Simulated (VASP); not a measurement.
# MgO (Fm-3m) in VASP: single point with r2SCAN+rVV10

Aim: the single point of MgO with r2SCAN+rVV10.

All numbers are computed with VASP 6.6.1; they aren't measurements. Logs are shortened: lines on timing, memory, paths and dates and some standing lists are left out, and cuts for length are marked.

### 1 The cell of the first run

It takes space group Fm-3m (No. 225, cubic). The conventional cell has a = 4.198 Å, b = 4.198 Å, c = 4.198 Å, α = 90.00°, β = 90.00°, γ = 90.00°. Within 2.8 Å of Mg (site symmetry m-3m) lie 6 O at 2.10 Å. Within 2.8 Å of O (site symmetry m-3m) lie 6 Mg at 2.10 Å.

### 2 Single point, r2SCAN+rVV10

POSCAR reads:

```
MgO
1.0
    0.0000000000      2.0992477386      2.0992477386
    2.0992477386      0.0000000000      2.0992477386
    2.0992477386      2.0992477386      0.0000000000
Mg O
1 1
Direct
    0.0000000000      0.0000000000      0.0000000000
    0.5000000000      0.5000000000      0.5000000000
```

INCAR.step1 reads:

```
SYSTEM = MgO
ALGO = Normal
EDIFF = 1E-5
ENCUT = 660
GGA = PE
GGA_COMPAT = .False.
ISMEAR = 0
LASPH = .True.
LCHARG = .False.
LREAL = .False.
LWAVE = .True.
NBANDS = 11
NELM = 120
PREC = Accurate
SIGMA = 0.02
```

INCAR.step2 reads:

```
SYSTEM = MgO
ALGO = Normal
BPARAM = 11.95
CPARAM = 0.0093
EDIFF = 1E-6
ENCUT = 660
GGA_COMPAT = .False.
ISIF = 2
ISMEAR = 0
ISTART = 1
IVDW_NL = 2
LASPH = .True.
LCHARG = .False.
LMIXTAU = .True.
LREAL = .False.
LUSE_VDW = .True.
LWAVE = .False.
METAGGA = R2SCAN
NBANDS = 11
NELM = 120
PREC = Accurate
SIGMA = 0.02
```

KPOINTS reads:

```
k-points
0
Gamma
  10 10 10
  0 0 0
```

Potentials or basis: VASP PAW PBE potentials, release 64 (Mg, O).

The run is started by

```
cat potpaw_PBE.64/Mg/POTCAR potpaw_PBE.64/O/POTCAR > POTCAR
cp INCAR.step1 INCAR
mpirun -np 1 vasp_std > vasp.out
cp INCAR.step2 INCAR
mpirun -np 1 vasp_std > vasp.out
```

OUTCAR:

```text
SYSTEM = MgO
   BPARAM = 11.95
   EDIFF = 1E-6
   ENCUT = 660
   ISIF = 2
   ISMEAR = 0
   ISTART = 1
   IVDW_NL = 2
   LASPH = .True.
   LREAL = .False.
   METAGGA = R2SCAN
   NELM = 120
   PREC = Accurate

 ion  position               nearest neighbor table
   1  0.000  0.000  0.000-   2 2.10   2 2.10   2 2.10   2 2.10   2 2.10   2 2.10
   2  0.500  0.500  0.500-   1 2.10   1 2.10   1 2.10   1 2.10   1 2.10   1 2.10

  LATTYP: Found a face centered cubic cell.
 ALAT       =     4.1984954772

  Lattice vectors:

 A1 = (   0.0000000000,   2.0992477386,   2.0992477386)
 A2 = (   2.0992477386,   0.0000000000,   2.0992477386)
 A3 = (   2.0992477386,   2.0992477386,   0.0000000000)

Analysis of symmetry for initial positions (statically):
=====================================================================
 Subroutine PRICEL returns:
 Original cell was already a primitive cell.

 Routine SETGRP: Setting up the symmetry group for a
 face centered cubic supercell.

 Subroutine GETGRP returns: Found 48 space group operations
 (whereof 48 operations were pure point group operations)
 out of a pool of 48 trial point group operations.

The static configuration has the point symmetry O_h .

Analysis of symmetry for dynamics (positions and initial velocities):
=====================================================================
 Subroutine PRICEL returns:
 Original cell was already a primitive cell.

 Routine SETGRP: Setting up the symmetry group for a
 face centered cubic supercell.

 Subroutine GETGRP returns: Found 48 space group operations
 (whereof 48 operations were pure point group operations)
 out of a pool of 48 trial point group operations.

The dynamic configuration has the point symmetry O_h .

 Subroutine INISYM returns: Found 48 space group operations
 (whereof 48 operations are pure point group operations),
 and found     1 'primitive' translations

----------------------------------------------------------------------------------------

                                     Primitive cell

  volume of cell :      18.5021

  direct lattice vectors                    reciprocal lattice vectors
     0.000000000  2.099247739  2.099247739    -0.238180559  0.238180559  0.238180559
     2.099247739  0.000000000  2.099247739     0.238180559 -0.238180559  0.238180559
     2.099247739  2.099247739  0.000000000     0.238180559  0.238180559 -0.238180559

  length of vectors
     2.968784623  2.968784623  2.968784623     0.412540830  0.412540830  0.412540830

  position of ions in fractional coordinates (direct lattice)
     0.000000000  0.000000000  0.000000000
     0.500000000  0.500000000  0.500000000

  ion indices of the primitive-cell ions
   primitive index   ion index
                 1           1
                 2           2

----------------------------------------------------------------------------------------

 KPOINTS: k-points

Automatic generation of k-mesh.
 Grid dimensions read from file:
 generate k-points for:   10   10   10

 Generating k-lattice:

  Cartesian coordinates                     Fractional coordinates (reciprocal lattice)
    -0.023818056  0.023818056  0.023818056     0.100000000  0.000000000  0.000000000
     0.023818056 -0.023818056  0.023818056     0.000000000  0.100000000  0.000000000
     0.023818056  0.023818056 -0.023818056     0.000000000  0.000000000  0.100000000

  Length of vectors
     0.041254083  0.041254083  0.041254083

  Shift w.r.t. Gamma in fractional coordinates (k-lattice)
     0.000000000  0.000000000  0.000000000

 Subroutine IBZKPT returns following result:
 ===========================================

 Found     47 irreducible k-points:

 Following reciprocal coordinates:
            Coordinates               Weight
  0.000000  0.000000  0.000000      1.000000
  0.100000  0.000000  0.000000      8.000000
  0.200000  0.000000  0.000000      8.000000
  0.300000  0.000000  0.000000      8.000000
  0.400000  0.000000  0.000000      8.000000
  0.500000  0.000000  0.000000      4.000000
[... 16 lines left out ...]
  0.300000  0.300000  0.000000      6.000000
  0.400000  0.300000  0.000000     24.000000
 [... further k-points ...]
   k-points           NKPTS =     47   k-points in BZ     NKDIM =     47   number of bands    NBANDS=     11
   number of dos      NEDOS =    301   number of ions     NIONS =      2
   total plane-waves  NPLWV =  21952
   dimension x,y,z NGX =    28 NGY =   28 NGZ =   28
   dimension x,y,z NGXF=    56 NGYF=   56 NGZF=   56
   ions per type =               1   1
   NGX,Y,Z   is equivalent  to a cutoff of  15.68, 15.68, 15.68 a.u.
   NGXF,Y,Z  is equivalent  to a cutoff of  31.36, 31.36, 31.36 a.u.
 SYSTEM =  MgO
   PREC   = accura    normal or accurate (medium, high low for compatibility)
   ISTART =      1    job   : 0-new  1-cont  2-samecut
   ICHARG =      0    charge: 1-file 2-atom 10-const
   ISPIN  =      1    spin polarized calculation?
   LNONCOLLINEAR =      F non collinear calculations
   LSORBIT =      F    spin-orbit coupling
   LASPH  =      T    aspherical Exc in radial PAW
   ENCUT  =  660.0 eV  48.51 Ry    6.96 a.u.   6.22  6.22  6.22*2*pi/ulx,y,z
   NELM   =    120;   NELMIN=  2; NELMDL=  0     # of ELM steps
   EDIFF  = 0.1E-05   stopping-criterion for ELM
   LREAL  =      F    real-space projection
   EDIFFG = 0.1E-04   stopping-criterion for IOM
   NSW    =      0    number of steps for IOM
   IBRION =     -1    ionic relax: 0-MD 1-quasi-New 2-CG
   NFREE  =      0    steps in history (QN), initial steepest desc. (CG)
   ISIF   =      2    stress and relaxation
   ISYM   =      2    0-nonsym 1-usesym 2-fastsym
   POTIM  = 0.5000    time-step for ionic-motion
   TEBEG  =    0.0;   TEEND  =   0.0 temperature during run
   PSTRESS=    0.0 pullay stress
   NELECT =       8.0000    total number of electrons
   NUPDOWN=      -1.0000    fix difference up-down
   EMIN   =  10.00;   EMAX   =-10.00  energy-range for DOS
   EFERMI =   0.00;   METHOD = LEGACY
   ISMEAR =     0;   SIGMA  =   0.02  broadening in eV -4-tet -1-fermi 0-gaus
   EFERMI_NEDOS =   21; number of points for ismear=-14 and -15
   IALGO  =     38    algorithm
   IMIX   =      4    mixing-type and parameters
     AMIX     =   0.40;   BMIX     =  1.00
     AMIX_MAG =   1.60;   BMIX_MAG =  1.00
  volume/ion in A,a.u.               =       9.25        62.43
  Fermi-wavevector in a.u.,A,eV,Ry     =   1.237935  2.339358 20.850694  1.532483
  Thomas-Fermi vector in A             =   2.372481
   LORBIT       =      0    0 simple, 1 ext, 2 COOP (PROOUT), +10 PAW based schemes
   METAGGA = R2SCAN    functional components
   LHFCALC =     F    Hartree Fock is set to
   AEXX    =    0.0000 exact exchange contribution
   IVDW_NL    =     2    kernel type
   BPARAM     =11.9500
   IVDW    =     0    specifies the selected vdW correction
   LEPSILON=     F    determine dielectric tensor
   LRPA    =     F    only Hartree local field effects (RPA)
 non-spin polarized calculation
 Gauss-broadening in eV      SIGMA  =   0.02
  energy-cutoff  :      660.00
  volume of cell :       18.50
 maximum number of plane-waves:       728
 NGX is ok and might be reduce to    28

 number of electron       7.9999999 magnetization

 Free energy of the ion-electron system (eV)
  ---------------------------------------------------
  ext. energy  EPLUGINS =         0.00000000
  ---------------------------------------------------
  free energy    TOTEN  =       -15.89577846 eV

  energy without entropy =      -15.89577846  energy(sigma->0) =      -15.89577846

 E-fermi :   2.9862     XC(G=0): -11.6835

 val. band max:        2.8331584041   @ k =   0.0000   0.0000   0.0000
 cond. band min:       8.4962406360   @ k =   0.0000   0.0000   0.0000
 fundamental gap:      5.6630822320
 Fermi energy:         2.9862314682

 k-point     1 :       0.0000    0.0000    0.0000
  band No.  band energies     occupation
      1     -15.4189      2.00000
      2       2.8332      2.00000
      3       2.8332      2.00000
      4       2.8332      2.00000
      5       8.4962      0.00000
      6      19.6879      0.00000
      7      19.6879      0.00000
      8      19.6879      0.00000
      9      23.8353      0.00000
     10      25.6556      0.00000
     11      25.6556      0.00000

 k-point     2 :       0.1000    0.0000    0.0000
  band No.  band energies     occupation
      1     -15.3131      2.00000
      2       2.1989      2.00000
      3       2.7625      2.00000
      4       2.7625      2.00000
      5       9.1135      0.00000
      6      18.4381      0.00000
      7      19.9443      0.00000
      8      19.9443      0.00000
      9      24.9475      0.00000
     10      24.9475      0.00000
     11      25.5517      0.00000

 k-point     3 :       0.2000    0.0000    0.0000
  band No.  band energies     occupation
      1     -15.0227      2.00000
      2       0.8684      2.00000
      3       2.5831      2.00000
      4       2.5831      2.00000
      5      10.3276      0.00000
      6      16.9300      0.00000
      7      20.4739      0.00000
      8      20.4739      0.00000
      9      24.2506      0.00000
     10      24.2506      0.00000
     11      26.6795      0.00000

 k-point     4 :       0.3000    0.0000    0.0000
  band No.  band energies     occupation
      1     -14.6326      2.00000
      2      -0.4829      2.00000
      3       2.3721      2.00000
      4       2.3721      2.00000
      5      11.2766      0.00000
      6      16.3065      0.00000
      7      20.6380      0.00000
      8      20.6380      0.00000
      9      24.7228      0.00000
     10      24.7228      0.00000
     11      26.0973      0.00000

 k-point     5 :       0.4000    0.0000    0.0000
  band No.  band energies     occupation
      1     -14.2853      2.00000
      2      -1.4712      2.00000
      3       2.2088      2.00000
      4       2.2088      2.00000
      5      11.6145      0.00000
      6      16.5028      0.00000
      7      20.4389      0.00000
      8      20.4389      0.00000
      9      25.5285      0.00000
     10      26.0788      0.00000
     11      26.0788      0.00000
[... 211 lines left out ...]
 k-point    21 :      -0.3000    0.2000    0.0000
  band No.  band energies     occupation
      1     -14.2075      2.00000
      2      -0.8734      2.00000
      3       0.9944      2.00000
      4       2.1492      2.00000
      5      13.1079      0.00000
      6      15.8660      0.00000
      7      18.2838      0.00000
      8      21.4562      0.00000
      9      24.3685      0.00000
     10      25.3700      0.00000
     11      29.5949      0.00000

 k-point    22 :      -0.2000    0.2000    0.0000
  band No.  band energies     occupation
      1     -14.5170      2.00000
      2      -0.2834      2.00000
      3       1.4716      2.00000
      4       2.3658      2.00000
      5      12.2824      0.00000
      6      15.7748      0.00000
      7      19.1973      0.00000
      8      21.9397      0.00000
      9      22.4682      0.00000
     10      25.6561      0.00000
     11      29.3538      0.00000

 k-point    23 :       0.3000    0.3000    0.0000
  band No.  band energies     occupation
      1     -14.4326      2.00000
      2      -0.3494      2.00000
      3       1.8667      2.00000
      4       1.8667      2.00000
      5      12.7442      0.00000
      6      14.1850      0.00000
      7      18.5258      0.00000
      8      22.1153      0.00000
      9      22.1153      0.00000
     10      28.4163      0.00000
     11      31.9793      0.00000

 k-point    24 :       0.4000    0.3000    0.0000
  band No.  band energies     occupation
      1     -14.1886      2.00000
      2      -0.7896      2.00000
      3       1.4962      2.00000
      4       1.7134      2.00000
      5      13.4684      0.00000
      6      13.9746      0.00000
      7      17.6798      0.00000
      8      22.4023      0.00000
      9      22.6255      0.00000
     10      29.2220      0.00000
     11      31.4885      0.00000

 [... further k-points ...]

------------------------ aborting loop because EDIFF is reached ----------------------------------------

  FORCE on cell =-STRESS in cart. coord.  units (eV):
  Direction    XX          YY          ZZ          XY          YZ          ZX
  --------------------------------------------------------------------------------------
  -------------------------------------------------------------------------------------
  Total       -0.2015682     -0.2015682     -0.2015682      0.0000000      0.0000000     -0.0000000
  in kB      -17.4546629    -17.4546629    -17.4546629      0.0000000      0.0000000     -0.0000000
  external PRESSURE =     -17.4546629 kB  Pullay stress =       0.0000000 kB

 VOLUME and BASIS-vectors are now :
 -----------------------------------------------------------------------------
  energy-cutoff  :      660.00
  volume of cell :       18.50
      direct lattice vectors                 reciprocal lattice vectors
     0.000000000  2.099247739  2.099247739    -0.238180559  0.238180559  0.238180559
     2.099247739  0.000000000  2.099247739     0.238180559 -0.238180559  0.238180559
     2.099247739  2.099247739  0.000000000     0.238180559  0.238180559 -0.238180559

 POSITION                                       TOTAL-FORCE (eV/Angst)
 -----------------------------------------------------------------------------------
      0.00000      0.00000      0.00000         0.000000     -0.000000      0.000000
      2.09925      2.09925      2.09925        -0.000000      0.000000     -0.000000
 -----------------------------------------------------------------------------------
    total drift:                                0.000000      0.000000      0.000000

  FREE ENERGIE OF THE ION-ELECTRON SYSTEM (eV)
  ---------------------------------------------------
  free  energy   TOTEN  =       -15.8957784626 eV

  energy  without entropy=      -15.8957784626  energy(sigma->0) =      -15.89577846
```

Wall time 2.9 min (1 thread of Intel Xeon 8481C, shared host); peak memory 0.26 GiB.

Results:

* Free energy: -15.8958 eV
* Pressure: -1.7 GPa
* Band gap on the k mesh: 5.66 eV

Caveat: the PAW data sets were made with another functional, which shifts forces and pressure a little.
